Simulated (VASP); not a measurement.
Input of a VASP 6.6.1 run:

INCAR

```
SYSTEM = CoSi
PREC = Accurate
ENCUT = 520
EDIFF = 1E-6
ISMEAR = 0
SIGMA = 0.1
LREAL = .FALSE.
LASPH = .TRUE.
NELM = 100
ALGO = Normal
ISIF = 2
LWAVE = .FALSE.
LCHARG = .FALSE.
GGA = PE
NBANDS = 36
```

File KPOINTS:

```
regular mesh
0
G
  8 8 8
  0 0 0
```

The input POSCAR:

```
CoSi
1.0
    4.3860899561      0.0000000000      0.0000000000
    0.0000000000      4.3860899561      0.0000000000
    0.0000000000      0.0000000000      4.3860899561
Co Si
4 4
Direct
    0.1461026345      0.1461026345      0.1461026345
    0.3538973655      0.8538973655      0.6461026345
    0.6461026345      0.3538973655      0.8538973655
    0.8538973655      0.6461026345      0.3538973655
    0.8435370564      0.8435370564      0.8435370564
    0.6564629436      0.1564629436      0.3435370564
    0.3435370564      0.6564629436      0.1564629436
    0.1564629436      0.3435370564      0.6564629436
```

Potentials or basis: VASP PAW PBE potentials, release 64 (Co, Si).

Run with:

```sh
$ cat potpaw_PBE.64/Co/POTCAR potpaw_PBE.64/Si/POTCAR > POTCAR
$ mpirun -np 1 vasp_std > vasp.out
```

Problem. What does it give for the largest force?

Solution. 0.007 eV/Å.

Problem. Estimate the band gap on the k mesh.

Solution. Zero (bands 26 and 27 overlap by 0.22 eV).

Problem. Estimate the pressure.

Solution. 7.1 GPa.

Forces in eV/Å, atoms in the order of the input:
```
Co  -0.001 -0.001 -0.001
Co   0.001  0.001 -0.001
Co  -0.001  0.001  0.001
Co   0.001 -0.001  0.001
Si   0.004  0.004  0.004
Si  -0.004 -0.004  0.004
Si   0.004 -0.004 -0.004
Si  -0.004  0.004 -0.004
```

Caveat: the cell stands under pressure; the run has no spin polarisation. Spin polarisation is off, so any magnetic state and its effect on volume and gap are missing.

Time and hardware: the PBE single point behind this (8 atoms in its input) took 83 s of wall time on one MPI rank of Intel Xeon Platinum 8559C (Emerald Rapids). The host was shared with other jobs, which can slow a run.
